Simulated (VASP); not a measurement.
Crystal: V.

```
V
1.0
    -1.51435    1.51435    1.51435
     1.51435   -1.51435    1.51435
     1.51435    1.51435   -1.51435
V
1
Cartesian
  0.0000 0.0000 0.0000
```

- Program: VASP 6.6.1
- Task: relaxation of cell and atoms
- Functional: PBE
- Potentials or basis: VASP PAW PBE potentials, release 64 (V_sv)
- Cutoff: 500 eV
- k mesh: 20 × 20 × 20
- Occupations: gaussian, width 0.1 eV
- Spin: no spin polarisation

At the start: pressure -5.3 GPa; volume 13.89 Å³/atom.

Task: Where does the relaxation end?

Result: Over 6 steps the energy falls by 7.2 meV/atom and the volume is 13.47 Å³/atom (-3.0 %); space group Im-3m (No. 229, to 0.1 Å) before and after.

Step by step:
| step | energy change (eV) | largest force (eV/Å) | pressure (GPa) | volume (Å³) |
| --- | --- | --- | --- | --- |
| 1 | 0.0000 | 0.0000 | -5.35 | 13.89 |
| 2 | 0.0039 | 0.0000 | 7.39 | 12.98 |
| 3 | -0.0072 | 0.0000 | -0.04 | 13.48 |
| 4 | -0.0072 | 0.0000 | 0.07 | 13.47 |
| 5 | -0.0072 | 0.0000 | -0.08 | 13.48 |
| 6 | -0.0072 | 0.0000 | 0.00 | 13.47 |

Final structure:
```cif
data_structure
_symmetry_space_group_name_H-M 'P 1'
_symmetry_Int_Tables_number 1
_cell_length_a 2.5963
_cell_length_b 2.5963
_cell_length_c 2.5963
_cell_angle_alpha 109.471
_cell_angle_beta 109.471
_cell_angle_gamma 109.471
_cell_volume 13.47
loop_
_atom_site_label
_atom_site_type_symbol
_atom_site_fract_x
_atom_site_fract_y
_atom_site_fract_z
_atom_site_occupancy
V1 V 0.00000 0.00000 0.00000 1
```

Timing: the PBE cell relaxation behind this took 1.8 min of wall time on one MPI rank of AMD EPYC (Zen 3). The command was `mpirun -np 1 vasp_std > vasp.out`. The host was shared with other jobs.
